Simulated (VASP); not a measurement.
# AlCl3 in VASP: single point with PBE+D3(BJ)

Aim: the single point of AlCl3 with PBE+D3(BJ).

Everything below comes from runs of VASP 6.6.1. Logs are shortened: lines on timing, memory, paths and dates and some standing lists are left out, and cuts for length are marked.

### Step 1. The cell of the first run

The cell holds a slab with vacuum, 16 atoms: a = 5.950 Å, b = 5.950 Å, c = 43.283 Å, α = 90.00°, β = 90.00°, γ = 120.00°.

### Step 2. Single point, PBE+D3(BJ)

The input, INCAR:

```
PREC     = Accurate       # precision mode
ENCUT    = 400            # plane-wave cutoff, eV
EDIFF    = 1E-6           # SCF threshold, eV
ISMEAR   = 0              # smearing method
SIGMA    = 0.02           # smearing width, eV
LREAL    = False          # projectors in reciprocal space
LASPH    = True           # aspherical terms in the spheres
NELM     = 120            # most SCF steps
ALGO     = Normal         # electronic algorithm
ISIF     = 2              # what is computed and relaxed
LWAVE    = False          # write WAVECAR
LCHARG   = False          # write CHGCAR
LDIPOL   = True         
IDIPOL   = 3            
DIPOL    = 0.5 0.5 0.500
GGA      = PE             # functional
IVDW     = 12             # dispersion correction
NBANDS   = 62             # bands
GGA_COMPAT= False        
NELMDL   = -8
```

The input, KPOINTS:

```
Automatic mesh
0
Gamma
  6 6 1
```

The input, POSCAR:

```
AlCl3
1.0
    5.9499013783      0.0000000000      0.0000000000
   -2.9749506892      5.1527657436      0.0000000000
    0.0000000000      0.0000000000     43.2834091008
Al Cl
4 12
Direct
    0.3333333333      0.6666666667      0.4270333724
    0.6666666667      0.3333333333      0.4270395345
    0.0000000000      0.0000000000      0.5729666276
    0.6666666667      0.3333333333      0.5729604655
    0.3582329156     -0.0000648103      0.4578679528
    0.0000648103      0.3582977260      0.4578679528
    0.6417022740      0.6417670844      0.4578679528
    0.6421067308      0.0000269526      0.3961950892
   -0.0000269526      0.6420797782      0.3961950892
    0.3579202218      0.3578932692      0.3961950892
    0.9754131115      0.6666397140      0.6038049108
    0.3333602860      0.3087733975      0.6038049108
    0.6912266025      0.0245868885      0.6038049108
    0.6916310593      0.6667314770      0.5421320472
    0.3332685230      0.0248995823      0.5421320472
    0.9751004177      0.3083689407      0.5421320472
```

Potentials or basis: VASP PAW PBE potentials, release 64 (Al, Cl).

Started as:

```console
$ cat potpaw_PBE.64/Al/POTCAR potpaw_PBE.64/Cl/POTCAR > POTCAR
$ mpirun -np 1 vasp_std > vasp.out
```

OUTCAR:

```text
PREC = Accurate
   ENCUT = 400
   EDIFF = 1E-6
   ISMEAR = 0
   LREAL = False
   LASPH = True
   NELM = 120
   ISIF = 2
   GGA = PE
   IVDW = 12
   NELMDL = -8
 IVDW          = 12

 ion  position               nearest neighbor table
   1  0.333  0.667  0.427-   6 2.33   7 2.33   5 2.33   9 2.33   8 2.33  10 2.33
   2  0.667  0.333  0.427-   6 2.33   5 2.33   7 2.33   8 2.33   9 2.33  10 2.33
   3  0.000  0.000  0.573-  14 2.33  15 2.33  16 2.33  12 2.33  13 2.33  11 2.33
   4  0.667  0.333  0.573-  16 2.33  15 2.33  14 2.33  13 2.33  11 2.33  12 2.33
   5  0.358  1.000  0.458-   1 2.33   2 2.33
   6  0.000  0.358  0.458-   1 2.33   2 2.33
   7  0.642  0.642  0.458-   1 2.33   2 2.33
   8  0.642  0.000  0.396-   2 2.33   1 2.33
   9  1.000  0.642  0.396-   2 2.33   1 2.33
  10  0.358  0.358  0.396-   2 2.33   1 2.33
  11  0.975  0.667  0.604-   4 2.33   3 2.33
  12  0.333  0.309  0.604-   4 2.33   3 2.33
  13  0.691  0.025  0.604-   4 2.33   3 2.33
  14  0.692  0.667  0.542-   3 2.33   4 2.33
  15  0.333  0.025  0.542-   3 2.33   4 2.33
  16  0.975  0.308  0.542-   3 2.33   4 2.33

  LATTYP: Found a hexagonal cell.
 ALAT       =     5.9499013783
 C/A-ratio  =     7.2746431157

  Lattice vectors:

 A1 = (   5.9499013783,   0.0000000000,   0.0000000000)
 A2 = (  -2.9749506892,   5.1527657436,   0.0000000000)
 A3 = (   0.0000000000,   0.0000000000,  43.2834091008)

Analysis of symmetry for initial positions (statically):
=====================================================================
 Subroutine PRICEL returns:
 Original cell was already a primitive cell.

 Routine SETGRP: Setting up the symmetry group for a
 hexagonal supercell.

 Subroutine GETGRP returns: Found  6 space group operations
 (whereof  3 operations were pure point group operations)
 out of a pool of 24 trial point group operations.

The static configuration has the point symmetry C_3 .
 The point group associated with its full space group is D_3 .

Analysis of symmetry for dynamics (positions and initial velocities):
=====================================================================
 Subroutine PRICEL returns:
 Original cell was already a primitive cell.

 Routine SETGRP: Setting up the symmetry group for a
 hexagonal supercell.

 Subroutine GETGRP returns: Found  6 space group operations
 (whereof  3 operations were pure point group operations)
 out of a pool of 24 trial point group operations.

[... 121 lines left out ...]
   PSTRESS=    0.0 pullay stress
   NELECT =      96.0000    total number of electrons
   NUPDOWN=      -1.0000    fix difference up-down
   EMIN   =  10.00;   EMAX   =-10.00  energy-range for DOS
   EFERMI =   0.00;   METHOD = LEGACY
   ISMEAR =     0;   SIGMA  =   0.02  broadening in eV -4-tet -1-fermi 0-gaus
   EFERMI_NEDOS =   21; number of points for ismear=-14 and -15
   IALGO  =     38    algorithm
   IMIX   =      4    mixing-type and parameters
     AMIX     =   0.40;   BMIX     =  1.00
     AMIX_MAG =   1.60;   BMIX_MAG =  1.00
  volume/ion in A,a.u.               =      82.94       559.69
  Fermi-wavevector in a.u.,A,eV,Ry     =   0.682142  1.289061  6.331029  0.465318
  Thomas-Fermi vector in A             =   1.761129
   LORBIT       =      0    0 simple, 1 ext, 2 COOP (PROOUT), +10 PAW based schemes
   GGA     = PE    functional components
   LHFCALC =     F    Hartree Fock is set to
   AEXX    =    0.0000 exact exchange contribution
   IVDW    =    12    specifies the selected vdW correction
   LEPSILON=     F    determine dielectric tensor
   LRPA    =     F    only Hartree local field effects (RPA)
 non-spin polarized calculation
 Gauss-broadening in eV      SIGMA  =   0.02
  energy-cutoff  :      400.00
  volume of cell :     1327.00
 maximum number of plane-waves:     24165
 NGX is ok and might be reduce to    40
   NGX = 19   NGY = 19   NGZ =141

 number of electron      95.9999999 magnetization

 dipolmoment           0.000000      0.000000      0.000000 electrons x Angstroem

 Free energy of the ion-electron system (eV)
  ---------------------------------------------------
  ext. energy  EPLUGINS =         0.00000000
  ---------------------------------------------------
  free energy    TOTEN  =       -61.16527359 eV

  energy without entropy =      -61.16527359  energy(sigma->0) =      -61.16527359

 E-fermi :  -5.4170     XC(G=0):  -2.5727

 val. band max:       -5.5258712782   @ k =   0.5000   0.0000   0.0000
 cond. band min:      -0.0540609195   @ k =   0.5000   0.0000   0.0000
 fundamental gap:      5.4718103587
 Fermi energy:        -5.4169766820

 k-point     1 :       0.0000    0.0000    0.0000
  band No.  band energies     occupation
      1     -20.0583      2.00000
      2     -20.0323      2.00000
      3     -19.0332      2.00000
      4     -18.9943      2.00000
      5     -18.7830      2.00000
      6     -18.7830      2.00000
[... 430 lines left out ...]
     59       2.8625      0.00000
     60       3.0423      0.00000
 [bands above 60 left out]

------------------------ aborting loop because EDIFF is reached ----------------------------------------

 vacuum level on the upper side and lower side of the slab       (xc-potential included)        -0.097        -0.097

 Edisp (eV)   -2.80124

 E8    (eV) :    -1.0669

  FORCE on cell =-STRESS in cart. coord.  units (eV):
  Direction    XX          YY          ZZ          XY          YZ          ZX
  --------------------------------------------------------------------------------------
  -------------------------------------------------------------------------------------
  Total      -0.62186    -0.62186    -0.40422     0.00000     0.00000    -0.00000
  in kB      -0.75081    -0.75081    -0.48805     0.00000     0.00000    -0.00000
  external pressure =       -0.66 kB  Pullay stress =        0.00 kB

 VOLUME and BASIS-vectors are now :
 -----------------------------------------------------------------------------
  energy-cutoff  :      400.00
  volume of cell :     1327.00
      direct lattice vectors                 reciprocal lattice vectors
     5.949901378  0.000000000  0.000000000     0.168070013  0.097035267  0.000000000
    -2.974950689  5.152765744  0.000000000     0.000000000  0.194070534  0.000000000
     0.000000000  0.000000000 43.283409101     0.000000000  0.000000000  0.023103541

 POSITION                                       TOTAL-FORCE (eV/Angst)
 -----------------------------------------------------------------------------------
     -0.00000      3.43518     18.48346         0.000000      0.000000     -0.000088
      2.97495      1.71759     18.48373         0.000000      0.000000      0.001117
      0.00000      0.00000     24.79995         0.000000      0.000000      0.000088
      2.97495      1.71759     24.79968         0.000000      0.000000     -0.001117
     -0.84331      5.15243     19.81809         0.006203      0.000286     -0.008770
     -1.06553      1.84622     19.81809        -0.003349      0.005229     -0.008770
[... 8 lines left out ...]
      1.90884      0.12830     23.46532        -0.002854      0.005515      0.008770
      4.88437      1.58895     23.46532        -0.003349     -0.005229      0.008770
 -----------------------------------------------------------------------------------
    total drift:                                0.000001     -0.000001      0.000019

  FREE ENERGIE OF THE ION-ELECTRON SYSTEM (eV)
  ---------------------------------------------------
  free  energy   TOTEN  =       -63.9665157337 eV

  energy  without entropy=      -63.9665157337  energy(sigma->0) =      -63.96651573

 vacuum level on the upper side and lower side of the slab         2.285         2.285
```

OSZICAR:

```text
N       E                     dE             d eps       ncg     rms          rms(c)
DAV:   1     0.868020694470E+03    0.86802E+03   -0.27904E+04   916   0.913E+02
DAV:   2     0.126776995680E+03   -0.74124E+03   -0.71093E+03  1352   0.208E+02
DAV:   3    -0.556830139622E+02   -0.18246E+03   -0.18163E+03  1042   0.111E+02
DAV:   4    -0.623910036162E+02   -0.67080E+01   -0.66853E+01  1024   0.275E+01
[... 21 lines left out ...]
DAV:  26    -0.611652688106E+02   -0.36804E-05   -0.10713E-07   662   0.125E-03    0.100E-03
DAV:  27    -0.611652707953E+02   -0.19847E-05   -0.31781E-08   702   0.844E-04    0.289E-04
DAV:  28    -0.611652720847E+02   -0.12894E-05   -0.32167E-08   684   0.670E-04    0.485E-04
DAV:  29    -0.611652732434E+02   -0.11586E-05   -0.11759E-08   646   0.634E-04    0.145E-04
DAV:  30    -0.611652735912E+02   -0.34784E-06   -0.44634E-09   706   0.272E-04
   1 F= -.63966516E+02 E0= -.63966516E+02  d E =-.125559E-15
```

stdout:

```text
POSCAR found type information on POSCAR AlCl
 POSCAR found :  2 types and      16 ions
 scaLAPACK will be used
 LDA part: xc-table for (Slater+PW92), standard interpolation
 POSCAR, INCAR and KPOINTS ok, starting setup
 FFT: planning ... GRIDC
 FFT: planning ... GRID_SOFT
 FFT: planning ... GRID
 WAVECAR not read
 entering main loop
```

Wall time 11 min (1 thread of Oxide Virtual Turin-like, shared host); peak memory 1 GiB.

What came out:

```
Free energy                : -63.9665 eV
Largest force              : 0.013 eV/Å
Band gap on the k mesh     : 5.47 eV
Dispersion energy per atom : -0.175 eV
```

Forces in eV/Å, atoms in the order of the input:
```
Al   0.000  0.000  0.000
Al   0.000  0.000  0.001
Al   0.000  0.000  0.000
Al   0.000  0.000 -0.001
Cl   0.006  0.000 -0.009
Cl  -0.003  0.005 -0.009
Cl  -0.003 -0.006 -0.009
Cl  -0.006  0.000  0.012
Cl   0.003 -0.005  0.012
Cl   0.003  0.005  0.012
Cl  -0.006  0.000 -0.012
Cl   0.003 -0.005 -0.012
Cl   0.003  0.005 -0.012
Cl   0.006  0.000  0.009
Cl  -0.003  0.006  0.009
Cl  -0.003 -0.005  0.009
```
